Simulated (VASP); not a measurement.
# Si in VASP: a series of runs

The runs below take Si through single point, with PBE.

Program: VASP 6.6.1. These are calculated values, not measurements. Logs are shortened: lines on timing, memory, paths and dates and some standing lists are left out, and cuts for length are marked.

**1. The cell of the first run**

The structure is hexagonal, space group P6_3/mmc (No. 194). Conventional cell: a = 3.793 Å, b = 3.793 Å, c = 6.269 Å, α = 90.00°, β = 90.00°, γ = 120.00°. Si (site symmetry 3m) has 4 Si at 2.33 to 2.34 Å within 3.1 Å.

This isn't the form of Si at room conditions, which is diamond.

**2. Single point, PBE**

The input, INCAR:

```
ALGO = Normal
EDIFF = 1E-6
ENCUT = 500
GGA = PE
GGA_COMPAT = F
ISIF = 2
ISMEAR = -1
LASPH = T
LCHARG = F
LREAL = F
LWAVE = F
NBANDS = 16
NELM = 120
PREC = Accurate
SIGMA = 0.02
```

The input, KPOINTS:

```
k-points
0
Gamma
  10 10 5
```

The input, POSCAR:

```
Si
1.0
    3.7926146380      0.0000000000      0.0000000000
   -1.8963073191      3.2845006233      0.0000000000
    0.0000000000      0.0000000000      6.2686517478
Si
4
Direct
    0.6666666667      0.3333333333      0.9369905000
    0.3333333333      0.6666666667      0.4369905000
    0.6666666667      0.3333333333      0.5630095000
    0.3333333333      0.6666666667      0.0630095000
```

Potentials or basis: VASP PAW PBE potentials, release 64 (Si).

The run is started by

```bash
$ cat potpaw_PBE.64/Si/POTCAR > POTCAR
$ mpirun -np 1 vasp_std > vasp.out
```

OUTCAR:

```text
EDIFF = 1E-6
   ENCUT = 500
   GGA = PE
   ISIF = 2
   ISMEAR = -1
   LASPH = T
   LREAL = F
   NELM = 120
   PREC = Accurate

 ion  position               nearest neighbor table
   1  0.667  0.333  0.937-   4 2.33   4 2.33   4 2.33   3 2.34
   2  0.333  0.667  0.437-   3 2.33   3 2.33   3 2.33   4 2.34
   3  0.667  0.333  0.563-   2 2.33   2 2.33   2 2.33   1 2.34
   4  0.333  0.667  0.063-   1 2.33   1 2.33   1 2.33   2 2.34

  LATTYP: Found a hexagonal cell.
 ALAT       =     3.7926146380
 C/A-ratio  =     1.6528575524

  Lattice vectors:

 A1 = (   3.7926146380,   0.0000000000,   0.0000000000)
 A2 = (  -1.8963073191,   3.2845006233,   0.0000000000)
 A3 = (   0.0000000000,   0.0000000000,   6.2686517478)

Analysis of symmetry for initial positions (statically):
=====================================================================
 Subroutine PRICEL returns:
 Original cell was already a primitive cell.

 Routine SETGRP: Setting up the symmetry group for a
 hexagonal supercell.

 Subroutine GETGRP returns: Found 24 space group operations
 (whereof 12 operations were pure point group operations)
 out of a pool of 24 trial point group operations.

The static configuration has the point symmetry D_3d.
 The point group associated with its full space group is D_6h.

Analysis of symmetry for dynamics (positions and initial velocities):
=====================================================================
 Subroutine PRICEL returns:
 Original cell was already a primitive cell.

 Routine SETGRP: Setting up the symmetry group for a
 hexagonal supercell.

 Subroutine GETGRP returns: Found 24 space group operations
 (whereof 12 operations were pure point group operations)
 out of a pool of 24 trial point group operations.

The dynamic configuration has the point symmetry D_3d.
 The point group associated with its full space group is D_6h.

 Subroutine INISYM returns: Found 24 space group operations
 (whereof 12 operations are pure point group operations),
 and found     1 'primitive' translations

----------------------------------------------------------------------------------------

                                     Primitive cell

  volume of cell :      78.0876

  direct lattice vectors                    reciprocal lattice vectors
     3.792614638  0.000000000  0.000000000     0.263670342  0.152230143  0.000000000
    -1.896307319  3.284500623  0.000000000     0.000000000  0.304460286  0.000000000
     0.000000000  0.000000000  6.268651748     0.000000000  0.000000000  0.159523936

  length of vectors
     3.792614638  3.792614638  6.268651748     0.304460286  0.304460286  0.159523936

  position of ions in fractional coordinates (direct lattice)
     0.666666667  0.333333333  0.936990500
     0.333333333  0.666666667  0.436990500
     0.666666667  0.333333333  0.563009500
     0.333333333  0.666666667  0.063009500

  ion indices of the primitive-cell ions
   primitive index   ion index
                 1           1
                 2           2
                 3           3
                 4           4

----------------------------------------------------------------------------------------

 KPOINTS: k-points

Automatic generation of k-mesh.
 Grid dimensions read from file:
 generate k-points for:   10   10    5

 Generating k-lattice:

  Cartesian coordinates                     Fractional coordinates (reciprocal lattice)
     0.026367034  0.015223014  0.000000000     0.100000000 -0.000000000  0.000000000
     0.000000000  0.030446029  0.000000000     0.000000000  0.100000000  0.000000000
     0.000000000  0.000000000  0.031904787     0.000000000  0.000000000  0.200000000

  Length of vectors
     0.030446029  0.030446029  0.031904787

  Shift w.r.t. Gamma in fractional coordinates (k-lattice)
     0.000000000  0.000000000  0.000000000

 Subroutine IBZKPT returns following result:
 ===========================================

 Found     42 irreducible k-points:

 Following reciprocal coordinates:
            Coordinates               Weight
  0.000000  0.000000  0.000000      1.000000
  0.100000  0.000000  0.000000      6.000000
  0.200000  0.000000  0.000000      6.000000
  0.300000 -0.000000  0.000000      6.000000
  0.400000  0.000000  0.000000      6.000000
  0.500000  0.000000  0.000000      3.000000
[... 16 lines left out ...]
  0.300000  0.100000  0.200000     24.000000
  0.400000  0.100000  0.200000     24.000000
 [... further k-points ...]
   k-points           NKPTS =     42   k-points in BZ     NKDIM =     42   number of bands    NBANDS=     16
   number of dos      NEDOS =    301   number of ions     NIONS =      4
   total plane-waves  NPLWV =  37632
   dimension x,y,z NGX =    28 NGY =   28 NGZ =   48
   dimension x,y,z NGXF=    56 NGYF=   56 NGZF=   96
   ions per type =               4
   NGX,Y,Z   is equivalent  to a cutoff of  12.27, 12.27, 12.73 a.u.
   NGXF,Y,Z  is equivalent  to a cutoff of  24.55, 24.55, 25.46 a.u.
 SYSTEM =  unknown system
   PREC   = accura    normal or accurate (medium, high low for compatibility)
   ISTART =      0    job   : 0-new  1-cont  2-samecut
   ICHARG =      2    charge: 1-file 2-atom 10-const
   ISPIN  =      1    spin polarized calculation?
   LNONCOLLINEAR =      F non collinear calculations
   LSORBIT =      F    spin-orbit coupling
   LASPH  =      T    aspherical Exc in radial PAW
   ENCUT  =  500.0 eV  36.75 Ry    6.06 a.u.   6.91  6.91 11.43*2*pi/ulx,y,z
   NELM   =    120;   NELMIN=  2; NELMDL= -5     # of ELM steps
   EDIFF  = 0.1E-05   stopping-criterion for ELM
   LREAL  =      F    real-space projection
   EDIFFG = 0.1E-04   stopping-criterion for IOM
   NSW    =      0    number of steps for IOM
   IBRION =     -1    ionic relax: 0-MD 1-quasi-New 2-CG
   NFREE  =      0    steps in history (QN), initial steepest desc. (CG)
   ISIF   =      2    stress and relaxation
   ISYM   =      2    0-nonsym 1-usesym 2-fastsym
   POTIM  = 0.5000    time-step for ionic-motion
   TEBEG  =    0.0;   TEEND  =   0.0 temperature during run
   PSTRESS=    0.0 pullay stress
   NELECT =      16.0000    total number of electrons
   NUPDOWN=      -1.0000    fix difference up-down
   EMIN   =  10.00;   EMAX   =-10.00  energy-range for DOS
   EFERMI =   0.00;   METHOD = LEGACY
   ISMEAR =    -1;   SIGMA  =   0.02  broadening in eV -4-tet -1-fermi 0-gaus
   EFERMI_NEDOS =   21; number of points for ismear=-14 and -15
   IALGO  =     38    algorithm
   IMIX   =      4    mixing-type and parameters
     AMIX     =   0.40;   BMIX     =  1.00
     AMIX_MAG =   1.60;   BMIX_MAG =  1.00
  volume/ion in A,a.u.               =      19.52       131.74
  Fermi-wavevector in a.u.,A,eV,Ry     =   0.965134  1.823838 12.673593  0.931483
  Thomas-Fermi vector in A             =   2.094824
   LORBIT       =      0    0 simple, 1 ext, 2 COOP (PROOUT), +10 PAW based schemes
   GGA     = PE    functional components
   LHFCALC =     F    Hartree Fock is set to
   AEXX    =    0.0000 exact exchange contribution
   IVDW    =     0    specifies the selected vdW correction
   LEPSILON=     F    determine dielectric tensor
   LRPA    =     F    only Hartree local field effects (RPA)
 non-spin polarized calculation
  energy-cutoff  :      500.00
  volume of cell :       78.09
 maximum number of plane-waves:      1997
 NGX is ok and might be reduce to    28

 number of electron      15.9999998 magnetization

 Free energy of the ion-electron system (eV)
  ---------------------------------------------------
  ext. energy  EPLUGINS =         0.00000000
  ---------------------------------------------------
  free energy    TOTEN  =       -21.60603894 eV

  energy without entropy =      -21.60603833  energy(sigma->0) =      -21.60603864

 E-fermi :   6.5255     XC(G=0):  -9.5038

 val. band max:        6.3545032609   @ k =   0.0000   0.0000   0.0000
 cond. band min:       6.7046358591   @ k =   0.5000   0.0000   0.0000
 fundamental gap:      0.3501325982
 Fermi energy:         6.5254592932

 k-point     1 :       0.0000    0.0000    0.0000
  band No.  band energies     occupation
      1      -6.0639      2.00000
      2      -3.7031      2.00000
      3      -1.0219      2.00000
      4       4.7896      2.00000
      5       4.7896      2.00000
      6       5.9835      2.00000
[... 8 lines left out ...]
     15      10.5503      0.00000
     16      12.2473      0.00000

 k-point     2 :       0.1000    0.0000    0.0000
  band No.  band energies     occupation
      1      -5.9445      2.00000
      2      -3.5813      2.00000
      3      -0.9548      2.00000
      4       3.8577      2.00000
      5       4.5452      2.00000
      6       5.5191      2.00000
[... 8 lines left out ...]
     15      11.1850      0.00000
     16      11.5596      0.00000

 k-point     3 :       0.2000    0.0000    0.0000
  band No.  band energies     occupation
      1      -5.5907      2.00000
      2      -3.2199      2.00000
      3      -0.8144      2.00000
      4       2.4042      2.00000
      5       3.9753      2.00000
      6       4.0561      2.00000
[... 8 lines left out ...]
     15      12.0469      0.00000
     16      12.1532      0.00000

 k-point     4 :       0.3000   -0.0000    0.0000
  band No.  band energies     occupation
      1      -5.0210      2.00000
      2      -2.6340      2.00000
      3      -0.9166      2.00000
      4       1.4024      2.00000
      5       2.4074      2.00000
      6       3.6061      2.00000
[... 8 lines left out ...]
     15      12.9698      0.00000
     16      13.1699      0.00000

 k-point     5 :       0.4000    0.0000    0.0000
  band No.  band energies     occupation
      1      -4.3010      2.00000
      2      -1.8824      2.00000
      3      -1.6452      2.00000
      4       1.0345      2.00000
      5       1.3428      2.00000
      6       3.3104      2.00000
[... 8 lines left out ...]
     15      13.1829      0.00000
     16      14.2226      0.00000

 k-point     6 :       0.5000    0.0000    0.0000
  band No.  band energies     occupation
      1      -3.8118      2.00000
      2      -2.2237      2.00000
      3      -1.3542      2.00000
      4       0.2952      2.00000
      5       1.5488      2.00000
      6       3.2086      2.00000
[... 8 lines left out ...]
     15      12.8402      0.00000
     16      14.5383      0.00000
[... 267 lines left out ...]
 k-point    21 :       0.1000    0.1000    0.2000
  band No.  band energies     occupation
      1      -5.5757      2.00000
      2      -3.8059      2.00000
      3      -0.1628      2.00000
      4       3.0078      2.00000
      5       3.8495      2.00000
      6       4.1424      2.00000
[... 8 lines left out ...]
     15      11.9373      0.00000
     16      12.0475      0.00000

 k-point    22 :       0.2000    0.1000    0.2000
  band No.  band energies     occupation
      1      -5.1133      2.00000
      2      -3.3476      2.00000
      3      -0.1986      2.00000
      4       2.0304      2.00000
      5       2.5933      2.00000
      6       3.4299      2.00000
[... 8 lines left out ...]
     15      11.9817      0.00000
     16      12.5447      0.00000

 k-point    23 :       0.3000    0.1000    0.2000
  band No.  band energies     occupation
      1      -4.4581      2.00000
      2      -2.7198      2.00000
      3      -0.8101      2.00000
      4       1.2330      2.00000
      5       1.8023      2.00000
      6       2.9746      2.00000
[... 8 lines left out ...]
     15      12.6297      0.00000
     16      13.5280      0.00000

 k-point    24 :       0.4000    0.1000    0.2000
  band No.  band energies     occupation
      1      -3.7572      2.00000
      2      -2.2850      2.00000
      3      -1.4139      2.00000
      4       0.1373      2.00000
      5       2.0185      2.00000
      6       2.8659      2.00000
[... 8 lines left out ...]
     15      14.0937      0.00000
     16      14.5728      0.00000

 [... further k-points ...]

------------------------ aborting loop because EDIFF is reached ----------------------------------------

  FORCE on cell =-STRESS in cart. coord.  units (eV):
  Direction    XX          YY          ZZ          XY          YZ          ZX
  --------------------------------------------------------------------------------------
  -------------------------------------------------------------------------------------
  Total        2.1433366      2.1433366      2.1940251     -0.0000000     -0.0000000      0.0000000
  in kB       43.9763072     43.9763072     45.0163175     -0.0000000     -0.0000000      0.0000000
  external PRESSURE =      44.3229773 kB  Pullay stress =       0.0000000 kB

 VOLUME and BASIS-vectors are now :
 -----------------------------------------------------------------------------
  energy-cutoff  :      500.00
  volume of cell :       78.09
      direct lattice vectors                 reciprocal lattice vectors
     3.792614638  0.000000000  0.000000000     0.263670342  0.152230143  0.000000000
    -1.896307319  3.284500623  0.000000000     0.000000000  0.304460286  0.000000000
     0.000000000  0.000000000  6.268651748     0.000000000  0.000000000  0.159523936

 POSITION                                       TOTAL-FORCE (eV/Angst)
 -----------------------------------------------------------------------------------
      1.89631      1.09483      5.87367        -0.000000      0.000000     -0.007483
     -0.00000      2.18967      2.73934         0.000000     -0.000000     -0.007483
      1.89631      1.09483      3.52931        -0.000000      0.000000      0.007483
     -0.00000      2.18967      0.39498         0.000000     -0.000000      0.007483
 -----------------------------------------------------------------------------------
    total drift:                               -0.000000      0.000000     -0.000000

  FREE ENERGIE OF THE ION-ELECTRON SYSTEM (eV)
  ---------------------------------------------------
  free  energy   TOTEN  =       -21.6060389396 eV

  energy  without entropy=      -21.6060383331  energy(sigma->0) =      -21.60603864
```

It took 40 s on 1 thread of AMD EPYC 7R13, shared host; peak memory 0.19 GiB.

What came out:

```yaml
Free_energy: -21.6060 eV
Pressure: 4.4 GPa
Largest_force: 0.007 eV/Å
Band_gap_on_the_k_mesh: 0.35 eV (least direct gap 1.11 eV)
```

Forces in eV/Å, atoms in the order of the input:
```
Si   0.000  0.000 -0.007
Si   0.000  0.000 -0.007
Si   0.000  0.000  0.007
Si   0.000  0.000  0.007
```

Stress tensor (GPa, compression positive):
```
4.40 0.00 0.00
0.00 4.40 0.00
0.00 0.00 4.50
```

Levels at points of the mesh, in eV from the valence-band top:
| k point | band 5 | band 6 | band 7 | band 8 | band 9 | band 10 | band 11 | band 12 |
| --- | --- | --- | --- | --- | --- | --- | --- | --- |
| (0.00, 0.00, 0.00) | -1.56 | -0.37 | 0.00 | 0.00 | 1.11 | 1.98 | 1.98 | 2.38 |
| (0.50, 0.00, 0.00) | -4.81 | -3.15 | -3.10 | -1.48 | 0.35 | 2.38 | 2.96 | 3.08 |

Caveat: the cell stands under pressure.

[end of part 1 of 2]
